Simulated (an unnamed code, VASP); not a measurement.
# Two plane-wave programs on Ge

```xyz
12
Lattice="6.0531 0.0000 0.0000 0.0000 6.0531 0.0000 0.0000 0.0000 7.2487" Properties=species:S:1:pos:R:3 pbc="T T T"
Ge    0.5271    0.5271    0.0000
Ge    2.4995    3.5536    5.4365
Ge    5.5260    5.5260    3.6243
Ge    3.5536    2.4995    1.8122
Ge    1.0298    2.2500    1.8273
Ge    0.7765    4.0564    0.0151
Ge    5.0233    3.8031    5.4516
Ge    5.2766    1.9967    3.6394
Ge    4.0564    0.7765    7.2336
Ge    3.8031    5.0233    1.7971
Ge    1.9967    5.2766    3.6092
Ge    2.2500    1.0298    5.4214
```

Alike in both runs: functional RPBE; k mesh 3 × 3 × 3; occupations fermi-dirac, width 0.05 eV; no spin polarisation.

The unnamed code relaxed the structure, and its values are those at the end. VASP's run is a single point on that final structure, the one shown.

```csv
,VASP,unnamed code
version,VASP 6.6.1,unnamed code
potentials or method,"VASP PAW PBE potentials, release 64 (Ge_d)","plane waves (420 eV) with PAW, scalar-relativistic"
plane-wave cutoff (eV),520,420
valence electrons in the cell,168,168
```

|  | VASP | unnamed code | unnamed code less VASP |
| --- | --- | --- | --- |
| pressure (GPa) | 0.0 | 0.0 | +0.03 |

VASP's potentials were made for PBE, not for RPBE.

Run times:

|  | unnamed code | VASP |
| --- | --- | --- |
| wall time | 22 s | not given |
| run on | 4 threads | 1 core |
| processor | Arm Neoverse V2 | AMD EPYC 7R13 (Zen 3) |
| launch command | `dft run input.yaml --threads 4 --pin off --max-ram 8192MiB --backend cpu --events-out ev --progress --plain --runs-dir out` | `mpirun -np 1 vasp_std > vasp.out` |

Each run was timed once on a host shared with other jobs, which can slow it. The unnamed code's time covers its whole relaxation, of 6 steps. The unnamed code was a development build. These times show the scale of the cost.
